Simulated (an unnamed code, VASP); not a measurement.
## CsBr: VASP beside the unnamed code

```
Cs Br
1.0
     0.00000    4.09177    4.09177
     4.09177    0.00000    4.09177
     4.09177    4.09177    0.00000
Cs Br
1 1
Direct
  0.00000 0.00000 0.00000
  0.25000 0.25000 0.25000
```

Alike in both runs: task single point; functional PBE; k mesh 4 × 4 × 4; occupations methfessel-paxton of order 1, width 0.05 eV; no spin polarisation.

```csv
,VASP,unnamed code
version,VASP 6.6.1,unnamed code
potentials or method,"VASP PAW PBE potentials, release 64 (Cs_sv, Br)",plane waves
plane-wave cutoff (eV),500,420
valence electrons in the cell,16,16
```

```csv
,VASP,unnamed code,unnamed code less VASP
gap on the k mesh at the Fermi level (eV),3.97,3.97,+0.001
pressure (GPa),0.0,0.0,-0.01
```

Neither program's run includes spin-orbit coupling.

Cost of the runs:

- unnamed code: 0.9 s of wall time on 4 threads of an Intel Xeon Platinum 8259CL (Skylake/Cascade Lake), started by `dft run input.yaml --threads 4 --pin off --max-ram 3686MiB --backend cpu --events-out ev --progress --plain --runs-dir out`.

Each time is that of a single run on a shared host, so it is rough. A run may also have computed things that aren't shown. The unnamed code was a development build. These times show the scale of the cost.
